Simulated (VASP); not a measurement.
# TiH3 (P1) in VASP: relaxation of cell and atoms with PBE

Aim: the relaxation of cell and atoms of TiH3 with PBE.

Everything below comes from runs of VASP 6.6.1. Logs are shortened: lines on timing, memory, paths and dates and some standing lists are left out, and cuts for length are marked.

## Step 1: The cell of the first run

The typed cell holds 8 atoms: a = 3.190 Å, b = 3.150 Å, c = 5.524 Å, α = 90.14°, β = 89.25°, γ = 119.00°.

## Step 2: Relaxation of cell and atoms, PBE

The input, INCAR:

```
ALGO = Normal
EDIFF = 1E-6
EDIFFG = -0.025
ENCUT = 600
GGA = PE
IBRION = 2
ISIF = 3
ISMEAR = 0
LASPH = True
LCHARG = False
LREAL = False
LWAVE = False
NELM = 80
NSW = 80
PREC = Accurate
SIGMA = 0.2
```

The input, KPOINTS:

```
k-points
0
Gamma
  6 6 4
```

The input, POSCAR:

```
TiH3
1.0
    3.1895118718      0.0391522766      0.0206616664
   -1.5608490698      2.7365478425     -0.0039767743
    0.0364546466      0.0129451817      5.5240918826
Ti H
2 6
Direct
    0.3137800082      0.6515706340      0.2523364140
    0.6486642826      0.3211001327      0.7640391262
    0.3654219338      0.6817448759      0.5912658026
    0.3468413395      0.7069876343      0.9020199692
    0.6314307530      0.2867578291      0.4153458058
    0.7055422019      0.3331194356      0.0925321003
   -0.0013552061      0.0104892512      0.2458086534
   -0.0103253127      0.0082302072      0.7366521285
```

Potentials or basis: VASP PAW PBE potentials, release 64 (Ti_sv, H).

On the command line:

```console
$ cat potpaw_PBE.64/Ti_sv/POTCAR potpaw_PBE.64/H/POTCAR > POTCAR
$ mpirun -np 1 vasp_std > vasp.out
```

OUTCAR:

```text
EDIFF = 1E-6
   EDIFFG = -0.025
   ENCUT = 600
   GGA = PE
   IBRION = 2
   ISIF = 3
   ISMEAR = 0
   LASPH = True
   LREAL = False
   NELM = 80
   NSW = 80
   PREC = Accurate

 ion  position               nearest neighbor table
   1  0.314  0.652  0.252-   7 1.77   7 1.84   3 1.88
   2  0.649  0.321  0.764-   8 1.79   6 1.82   8 1.85   4 1.85   8 1.90
   3  0.365  0.682  0.591-   1 1.88
   4  0.347  0.707  0.902-   2 1.85
   5  0.631  0.287  0.415-
   6  0.706  0.333  0.093-   2 1.82
   7  0.999  0.010  0.246-   1 1.77   1 1.84
   8  0.990  0.008  0.737-   2 1.79   2 1.85   2 1.90

  LATTYP: Found a triclinic cell.
 ALAT       =     3.1898190835
 B/A-ratio  =     0.9876392128
 C/A-ratio  =     1.7318309252
 COS(alpha) =     0.0024962350
 COS(beta)  =     0.0131043959
 COS(gamma) =     0.4847449179

  Lattice vectors:

 A1 = (  -3.1895118718,  -0.0391522766,  -0.0206616664)
 A2 = (  -1.5608490698,   2.7365478425,  -0.0039767743)
 A3 = (  -0.0364546466,  -0.0129451817,  -5.5240918826)

Analysis of symmetry for initial positions (statically):
=====================================================================
 Subroutine PRICEL returns:
 Original cell was already a primitive cell.

 Routine SETGRP: Setting up the symmetry group for a
 triclinic supercell.

 Subroutine GETGRP returns: Found  1 space group operations
 (whereof  1 operations were pure point group operations)
 out of a pool of  2 trial point group operations.

The static configuration has the point symmetry C_1 .

Analysis of symmetry for dynamics (positions and initial velocities):
=====================================================================
 Subroutine PRICEL returns:
 Original cell was already a primitive cell.

 Routine SETGRP: Setting up the symmetry group for a
 triclinic supercell.

 Subroutine GETGRP returns: Found  1 space group operations
 (whereof  1 operations were pure point group operations)
 out of a pool of  2 trial point group operations.

The dynamic configuration has the point symmetry C_1 .

 Subroutine INISYM returns: Found  1 space group operations
 (whereof  1 operations are pure point group operations),
 and found     1 'primitive' translations

----------------------------------------------------------------------------------------

                                     Primitive cell

  volume of cell :      48.5509

  direct lattice vectors                    reciprocal lattice vectors
     3.189511872  0.039152277  0.020661666     0.311363640  0.177589375 -0.002470918
    -1.560849070  2.736547842 -0.003976774    -0.004449211  0.362885009 -0.000821025
     0.036454647  0.012945182  5.524091883    -0.001167791 -0.000402995  0.181033880

  length of vectors
     3.189819084  3.150390409  5.524227335     0.358456982  0.362913212  0.181038095

  position of ions in fractional coordinates (direct lattice)
     0.313780008  0.651570634  0.252336414
     0.648664283  0.321100133  0.764039126
     0.365421934  0.681744876  0.591265803
     0.346841340  0.706987634  0.902019969
     0.631430753  0.286757829  0.415345806
     0.705542202  0.333119436  0.092532100
     0.998644794  0.010489251  0.245808653
     0.989674687  0.008230207  0.736652128

  ion indices of the primitive-cell ions
   primitive index   ion index
                 1           1
                 2           2
                 3           3
                 4           4
                 5           5
                 6           6
                 7           7
                 8           8

----------------------------------------------------------------------------------------

 KPOINTS: k-points

Automatic generation of k-mesh.
 Grid dimensions read from file:
 generate k-points for:    6    6    4

 Generating k-lattice:

  Cartesian coordinates                     Fractional coordinates (reciprocal lattice)
     0.051893940  0.029598229 -0.000411820     0.166666667 -0.000000000  0.000000000
    -0.000741535  0.060480835 -0.000136838     0.000000000  0.166666667  0.000000000
    -0.000291948 -0.000100749  0.045258470    -0.000000000  0.000000000  0.250000000

  Length of vectors
     0.059742830  0.060485535  0.045259524

  Shift w.r.t. Gamma in fractional coordinates (k-lattice)
     0.000000000  0.000000000  0.000000000

 Subroutine IBZKPT returns following result:
 ===========================================

 Found     76 irreducible k-points:

 Following reciprocal coordinates:
            Coordinates               Weight
  0.000000  0.000000  0.000000      1.000000
  0.166667 -0.000000 -0.000000      2.000000
  0.333333 -0.000000 -0.000000      2.000000
  0.500000 -0.000000  0.000000      1.000000
 -0.000000  0.166667  0.000000      2.000000
  0.166667  0.166667  0.000000      2.000000
[... 16 lines left out ...]
  0.333333 -0.000000  0.250000      2.000000
  0.500000 -0.000000  0.250000      2.000000
 [... further k-points ...]
   k-points           NKPTS =     76   k-points in BZ     NKDIM =     76   number of bands    NBANDS=     20
   number of dos      NEDOS =    301   number of ions     NIONS =      8
   total plane-waves  NPLWV =  37632
   dimension x,y,z NGX =    28 NGY =   28 NGZ =   48
   dimension x,y,z NGXF=    56 NGYF=   56 NGZF=   96
   ions per type =               2   6
   NGX,Y,Z   is equivalent  to a cutoff of  14.59, 14.78, 14.45 a.u.
   NGXF,Y,Z  is equivalent  to a cutoff of  29.19, 29.55, 28.89 a.u.
 SYSTEM =  unknown system
   PREC   = accura    normal or accurate (medium, high low for compatibility)
   ISTART =      0    job   : 0-new  1-cont  2-samecut
   ICHARG =      2    charge: 1-file 2-atom 10-const
   ISPIN  =      1    spin polarized calculation?
   LNONCOLLINEAR =      F non collinear calculations
   LSORBIT =      F    spin-orbit coupling
   LASPH  =      T    aspherical Exc in radial PAW
   ENCUT  =  600.0 eV  44.10 Ry    6.64 a.u.   6.37  6.29 11.03*2*pi/ulx,y,z
   NELM   =     80;   NELMIN=  2; NELMDL= -5     # of ELM steps
   EDIFF  = 0.1E-05   stopping-criterion for ELM
   LREAL  =      F    real-space projection
   EDIFFG = -.3E-01   stopping-criterion for IOM
   NSW    =     80    number of steps for IOM
   IBRION =      2    ionic relax: 0-MD 1-quasi-New 2-CG
   NFREE  =      1    steps in history (QN), initial steepest desc. (CG)
   ISIF   =      3    stress and relaxation
   ISYM   =      2    0-nonsym 1-usesym 2-fastsym
   POTIM  = 0.5000    time-step for ionic-motion
   TEBEG  =    0.0;   TEEND  =   0.0 temperature during run
   PSTRESS=    0.0 pullay stress
   NELECT =      30.0000    total number of electrons
   NUPDOWN=      -1.0000    fix difference up-down
   EMIN   =  10.00;   EMAX   =-10.00  energy-range for DOS
   EFERMI =   0.00;   METHOD = LEGACY
   ISMEAR =     0;   SIGMA  =   0.20  broadening in eV -4-tet -1-fermi 0-gaus
   EFERMI_NEDOS =   21; number of points for ismear=-14 and -15
   IALGO  =     38    algorithm
   IMIX   =      4    mixing-type and parameters
     AMIX     =   0.40;   BMIX     =  1.00
     AMIX_MAG =   1.60;   BMIX_MAG =  1.00
  volume/ion in A,a.u.               =       6.07        40.95
  Fermi-wavevector in a.u.,A,eV,Ry     =   1.394385  2.635006 26.453942  1.944310
  Thomas-Fermi vector in A             =   2.517939
   LORBIT       =      0    0 simple, 1 ext, 2 COOP (PROOUT), +10 PAW based schemes
   GGA     = PE    functional components
   LHFCALC =     F    Hartree Fock is set to
   AEXX    =    0.0000 exact exchange contribution
   IVDW    =     0    specifies the selected vdW correction
   LEPSILON=     F    determine dielectric tensor
   LRPA    =     F    only Hartree local field effects (RPA)
 conjugate gradient relaxation of ions
 non-spin polarized calculation
 Gauss-broadening in eV      SIGMA  =   0.20
  energy-cutoff  :      600.00
  volume of cell :       48.55
 maximum number of plane-waves:      1637
 NGX is ok and might be reduce to    28
   NGX = 13   NGY = 13   NGZ = 23

--------------------------------------- Ionic step        1  -------------------------------------------

 number of electron      30.0000001 magnetization

 Free energy of the ion-electron system (eV)
  ---------------------------------------------------
  ext. energy  EPLUGINS =         0.00000000
  ---------------------------------------------------
  free energy    TOTEN  =       -38.08832460 eV

  energy without entropy =      -38.02023264  energy(sigma->0) =      -38.05427862

------------------------ aborting loop because EDIFF is reached ----------------------------------------

  FORCE on cell =-STRESS in cart. coord.  units (eV):
  Direction    XX          YY          ZZ          XY          YZ          ZX
  --------------------------------------------------------------------------------------
  -------------------------------------------------------------------------------------
  Total       -0.4954752      0.2675729      0.9231146     -0.5269742     -0.1477502     -0.1454471
  in kB      -16.3506500      8.8298876     30.4627196    -17.3901146     -4.8757456     -4.7997430
  external PRESSURE =       7.6473191 kB  Pullay stress =       0.0000000 kB
[... 107 lines left out ...]
  FREE ENERGIE OF THE ION-ELECTRON SYSTEM (eV)
  ---------------------------------------------------
  free  energy   TOTEN  =       -38.1905035811 eV

  energy  without entropy=      -38.1175020066  energy(sigma->0) =      -38.15400279

[... ionic steps 4 to 9 ...]

--------------------------------------- Ionic step       10  -------------------------------------------

 number of electron      29.9999997 magnetization

------------------------ aborting loop because EDIFF is reached ----------------------------------------
[... 79 lines left out ...]
--------------------------------------- Ionic step       12  -------------------------------------------

 number of electron      29.9999997 magnetization

 Free energy of the ion-electron system (eV)
  ---------------------------------------------------
  ext. energy  EPLUGINS =         0.00000000
  ---------------------------------------------------
  free energy    TOTEN  =       -38.24718270 eV

  energy without entropy =      -38.17133250  energy(sigma->0) =      -38.20925760

 E-fermi :   7.5114     XC(G=0): -11.5028

 val. band max:        7.5082033315   @ k =  -0.0000   0.5000   0.2500
 cond. band min:       7.5357684717   @ k =  -0.1667   0.0000   0.2500
 fundamental gap:      0.0275651402
 Fermi energy:         7.5113901562

 k-point     1 :       0.0000    0.0000    0.0000
  band No.  band energies     occupation
      1     -50.0194      2.00000
      2     -49.9936      2.00000
      3     -26.4554      2.00000
      4     -26.2230      2.00000
      5     -26.1531      2.00000
      6     -26.1529      2.00000
[... 541 lines left out ...]
     19       9.3725      0.00000
     20       9.4310      0.00000

 [... further k-points ...]

------------------------ aborting loop because EDIFF is reached ----------------------------------------

  FORCE on cell =-STRESS in cart. coord.  units (eV):
  Direction    XX          YY          ZZ          XY          YZ          ZX
  --------------------------------------------------------------------------------------
  -------------------------------------------------------------------------------------
  Total        0.0025392     -0.0129730     -0.0086424      0.0092264     -0.0019589      0.0070926
  in kB        0.0838015     -0.4281398     -0.2852220      0.3044953     -0.0646495      0.2340719
  external PRESSURE =      -0.2098534 kB  Pullay stress =       0.0000000 kB
[... 23 lines left out ...]
  FREE ENERGIE OF THE ION-ELECTRON SYSTEM (eV)
  ---------------------------------------------------
  free  energy   TOTEN  =       -38.2471827023 eV

  energy  without entropy=      -38.1713324988  energy(sigma->0) =      -38.20925760

 reached required accuracy - stopping structural energy minimisation
```

Wall time 18 min (1 thread of Intel Xeon 8259CL, shared host); peak memory 0.25 GiB.

What came out:

* Free energy: -38.2472 eV
* Energy gained by relaxing: 19.9 meV/atom
* Ionic steps: 12
* Pressure after relaxing: 0.0 GPa
* Largest force after relaxing: 0.018 eV/Å
* Band gap on the k mesh: zero (bands 15 and 16 overlap by 1.04 eV)

Forces in eV/Å, atoms in the order of the input:
```
Ti  -0.005 -0.002  0.003
Ti  -0.007 -0.004 -0.006
H    0.011 -0.005 -0.006
H   -0.001 -0.001  0.004
H   -0.004 -0.003 -0.009
H    0.008  0.008 -0.010
H    0.000  0.010  0.007
H   -0.002 -0.004  0.017
```

Step by step:
```tsv
step	energy change (eV)	largest force (eV/Å)	pressure (GPa)	volume (Å³)
1	0.0000	0.9027	0.76	48.55
2	-0.0887	0.3332	-0.28	48.75
3	-0.1022	0.3107	-0.55	48.87
4	-0.1212	0.2324	-0.36	48.74
5	-0.1397	0.1906	0.45	48.44
6	-0.1511	0.1032	0.06	48.55
7	-0.1547	0.1276	-0.29	48.65
8	-0.1573	0.0711	-0.03	48.53
9	-0.1578	0.0605	0.24	48.44
10	-0.1586	0.0295	0.01	48.53
11	-0.1586	0.0301	-0.01	48.53
12	-0.1589	0.0180	-0.02	48.55
```

Final structure:
```yaml
crystal:
  lattice:
    - [3.16659, -0.00072, -0.00086]
    - [-1.58398, 2.74377, 0.00058]
    - [-0.00196, 0.00021, 5.58832]
  atoms:
    - { symbol: Ti, position: [0.33375, 0.66617, 0.24948] }
    - { symbol: Ti, position: [0.66803, 0.33413, 0.75155] }
    - { symbol: H, position: [0.33257, 0.66804, 0.59477] }
    - { symbol: H, position: [0.33353, 0.66690, 0.90672] }
    - { symbol: H, position: [0.66704, 0.33341, 0.40702] }
    - { symbol: H, position: [0.66463, 0.33153, 0.09485] }
    - { symbol: H, position: [0.99974, 0.99892, 0.25142] }
    - { symbol: H, position: [0.00071, 0.00091, 0.74419] }
```

Levels at points of the mesh, in eV from the Fermi level:
```
           k point  band 11  band 12  band 13  band 14  band 15  band 16  band 17  band 18  band 19  band 20
(0.00, 0.00, 0.00)    -6.47    -3.16    -0.52    -0.52    -0.29    -0.29     0.69     0.69     0.71     1.32
(0.50, 0.00, 0.00)    -6.32    -5.07    -4.75    -4.43    -0.21     0.92     1.68     1.74     1.83     1.93
(0.00, 0.50, 0.00)    -6.32    -5.07    -4.74    -4.45    -0.21     0.91     1.68     1.75     1.83     1.93
(0.50, 0.50, 0.00)    -6.32    -5.07    -4.76    -4.43    -0.21     0.91     1.68     1.75     1.83     1.93
(0.00, 0.00, 0.50)    -4.80    -4.79    -0.51    -0.50    -0.50    -0.50     0.83     0.91     1.27     1.27
(0.50, 0.00, 0.50)    -6.29    -6.18    -4.79    -4.72     0.54     0.56     1.10     1.19     1.89     1.89
(0.00, 0.50, 0.50)    -6.30    -6.20    -4.79    -4.71     0.54     0.57     1.09     1.18     1.89     1.89
(0.50, 0.50, 0.50)    -6.28    -6.19    -4.79    -4.71     0.54     0.56     1.10     1.18     1.89     1.89
```

Caveat: the k points lie up to 0.38 Å⁻¹ apart in the final cell, too coarse for converged energies and pressures of a metal.

The gap in the log of VASP goes by the Fermi energy; the results here count the filled bands.